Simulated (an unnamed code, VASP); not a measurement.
GaN in VASP and in the unnamed code

```
CELL_PARAMETERS angstrom
0.00000 2.22760 2.22760
2.22760 0.00000 2.22760
2.22760 2.22760 0.00000
ATOMIC_POSITIONS crystal
Ga 0.00000 0.00000 0.00000
N 0.25000 0.25000 0.25000
```

Alike in both runs: functional LDA; k mesh 10 × 10 × 10; occupations gaussian, width 0.02 eV; no spin polarisation.

The unnamed code relaxed the structure, and its values are those at the end. VASP's run is a single point on that final structure, the one shown.

|  | VASP | unnamed code |
| --- | --- | --- |
| version | VASP 6.6.1 | unnamed code |
| potentials or method | VASP PAW LDA potentials, release 64 (Ga_d, N), cutoff 600 eV | scalar-relativistic, plane waves, PAW |
| valence electrons in the cell | 18 | 18 |

The unnamed code gave:

| Quantity | Value |
| --- | --- |
| gap on the k mesh at the Fermi level (eV) | 1.96 |
| least direct gap on the mesh (eV) | 1.96 |
| pressure (GPa) | 0.0 |

Estimate VASP's values.

gap on the k mesh at the Fermi level (eV): 1.97; least direct gap on the mesh (eV): 1.97; pressure (GPa): 1.0.

LDA's correlation is that of Perdew and Zunger in VASP and of Perdew and Wang (1992) in the unnamed code.

Time and hardware:

- unnamed code: 6.2 s of wall time on 4 threads of an Intel Xeon Platinum 8375C (Ice Lake), started by `dft run input.yaml --threads 4 --pin off --max-ram 10240MiB --backend cpu --events-out ev --progress --plain --runs-dir out`.

Each time is that of a single run on a host shared with other jobs, which can slow it. The unnamed code's time covers its whole relaxation, of 7 steps. The unnamed code was a development build.
